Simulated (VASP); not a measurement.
Ta2H5: relaxation of cell and atoms with PBE

Ta2H5:

```
Ta H
1.0
    -2.51534    2.51534    2.71018
     2.51534   -2.51534    2.71018
     2.51534    2.51534   -2.71018
Ta H
2 5
Cartesian
  0.0000 2.5153 2.6171
  0.0000 2.5153 0.0930
  0.9540 0.9540 0.0000
  1.5613 1.5613 2.7102
  -1.5613 1.5613 2.7102
  1.5613 -1.5613 2.7102
  0.0000 0.0000 0.0000
```

The cell was generated, and may not be a known phase.

```yaml
Program: VASP 6.6.1
Task: relaxation of cell and atoms
Functional: PBE
Potentials_or_basis: VASP PAW PBE potentials, release 64 (Ta_pv, H)
Cutoff: 600 eV
k_mesh: 10 × 10 × 10
Occupations: gaussian, width 0.1 eV
Spin: no spin polarisation
Dipole_correction: no
Further_INCAR_settings: ALGO = Normal; EDIFF = 1e-06; IBRION = 2; EDIFFG = -0.01; NSW = 100; ISIF = 3
```

```yaml
Relaxed_volume: 9.71 Å³/atom
Relaxed_cell: a = 4.457 Å, b = 4.457 Å, c = 4.457 Å, α = 111.07°, β = 111.07°, γ = 106.32°
Space_group_after_relaxing_to_0.1_Å: I4/mmm (No. 139)
Energy_gained_by_relaxing: 2.2 meV/atom
Ionic_steps: 14
Pressure_after_relaxing: 0.0 GPa
Largest_force_after_relaxing: 0.006 eV/Å
Band_gap_on_the_k_mesh: zero (an odd number of electrons rules out a gap without spin polarisation)
```

Forces in eV/Å, atoms in the order of the input:
```
Ta   0.000  0.000  0.006
Ta   0.000  0.000 -0.006
H   -0.003 -0.003  0.000
H    0.003  0.003  0.000
H   -0.003  0.003  0.000
H    0.003 -0.003  0.000
H    0.000  0.000  0.000
```

Stress tensor (GPa, compression positive):
```
 0.10  0.00  0.00
 0.00  0.10  0.00
 0.00  0.00 -0.16
```

The path:
```tsv
step	energy change (eV)	largest force (eV/Å)	pressure (GPa)	volume (Å³)
1	0.0000	0.1394	0.47	68.59
2	-0.0022	0.1057	-0.07	68.87
3	-0.0029	0.0696	-0.69	69.20
4	-0.0047	0.0646	-0.65	69.08
5	-0.0092	0.0480	-0.46	68.71
6	-0.0137	0.0327	0.29	67.99
7	-0.0140	0.0221	-0.08	68.17
8	-0.0142	0.0258	0.04	68.11
9	-0.0144	0.0218	-0.04	68.15
10	-0.0147	0.0104	-0.28	68.25
11	-0.0148	0.0094	-0.26	68.21
12	-0.0150	0.0061	-0.08	68.07
13	-0.0148	0.0084	0.25	67.80
14	-0.0151	0.0057	0.01	67.99
```

Final structure:
```
Ta H
1.0
    -2.52212    2.52212    2.67221
     2.52212   -2.52212    2.67221
     2.52212    2.52212   -2.67221
Ta H
2 5
Direct
  0.99940 0.49940 0.50000
  0.50060 0.00060 0.50000
  0.18969 0.18969 0.37939
  0.81031 0.81031 0.62061
  0.81031 0.18969 0.00000
  0.18969 0.81031 0.00000
  0.00000 0.00000 0.00000
```

Levels at points of the mesh, in eV from the Fermi level:
| k point | band 10 | band 11 | band 12 | band 13 | band 14 | band 15 | band 16 | band 17 |
| --- | --- | --- | --- | --- | --- | --- | --- | --- |
| (0.00, 0.00, 0.00) | -2.70 | -2.70 | -2.36 | -2.36 | -1.57 | 1.27 | 2.81 | 3.21 |
| (0.50, 0.00, 0.00) | -4.23 | -1.38 | -0.87 | 0.34 | 0.35 | 0.40 | 0.73 | 0.94 |
| (0.50, 0.50, 0.00) | -3.15 | -2.91 | -2.21 | -0.37 | 0.03 | 0.88 | 2.30 | 3.18 |
| (0.50, 0.50, 0.50) | -4.34 | -3.15 | -2.52 | -0.60 | -0.60 | 0.25 | 1.76 | 2.12 |

It took 8.4 min on 1 thread of Intel(R) Xeon(R) Platinum 8488C (Sapphire Rapids), on a shared host, peak memory 0.31 GiB.

Caveat: spin-orbit coupling is left out, which moves the levels of the heavy elements; an odd number of electrons without spin polarisation forces a metal; a magnetic or distorted state may lie lower.
